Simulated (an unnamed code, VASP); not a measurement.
One calculation of GaSe, two programs

```
CELL_PARAMETERS angstrom
3.74691 0.00000 0.00000
0.00000 8.45006 0.00000
0.00000 0.00000 26.32440
ATOMIC_POSITIONS crystal
Se 0.50000 0.98841 0.28031
Se 0.00000 0.60521 0.35576
Se 0.00000 0.20285 0.40712
Se 0.50000 0.53396 0.47713
Se 0.50000 0.07317 0.52211
Se 0.00000 0.42051 0.59297
Se 0.00000 0.96932 0.64423
Se 0.50000 0.29464 0.72444
Ga 0.50000 0.78695 0.34607
Ga 0.50000 0.06107 0.36948
Ga 0.00000 0.69848 0.44519
Ga 0.00000 0.97848 0.46795
Ga 0.50000 0.59442 0.56827
Ga 0.50000 0.87641 0.58966
Ga 0.00000 0.41342 0.68697
Ga 0.00000 0.70886 0.68124
```

Alike in both runs: functional PBEsol; k mesh 7 × 3 × 1; occupations gaussian, width 0.05 eV; no spin polarisation.

The unnamed code relaxed the structure, and its values are those at the end. VASP's run is a single point on that final structure, the one shown.

```csv
,VASP,unnamed code
version,VASP 6.6.1,unnamed code
potentials or method,"VASP PAW PBE potentials, release 64 (Se, Ga_d)","scalar-relativistic, plane waves, PAW"
plane-wave cutoff (eV),400,420
valence electrons in the cell,152,232
```

```tsv
	VASP	unnamed code	unnamed code less VASP
gap on the k mesh at the Fermi level (eV)	none	none	-
rms of the force components (eV/Å)	0.011	0.003	-0.0079
work function, face that differs most (eV)	5.29	5.30	+0.009
```

VASP's potentials were made for PBE, not for PBEsol. A gap of «none» marks a metal or a gap that the smearing closes. VASP's potentials hold 152 valence electrons a cell and the unnamed code's 232, so a difference there can come from the potentials and not from the codes. The unnamed code's warnings: xc potential rough in thin density.

Cost of the runs:

- unnamed code: 43 min of wall time on 2 threads of an Arm Neoverse V2, started by `dft run input.yaml --threads 2 --pin off --max-ram 5120MiB --backend cpu --events-out ev --progress --plain --runs-dir out`.

Each run was timed once on a host shared with other jobs, which can slow it. The unnamed code's time covers its whole relaxation, of 27 steps. The unnamed code was a development build. These times show the scale of the cost.
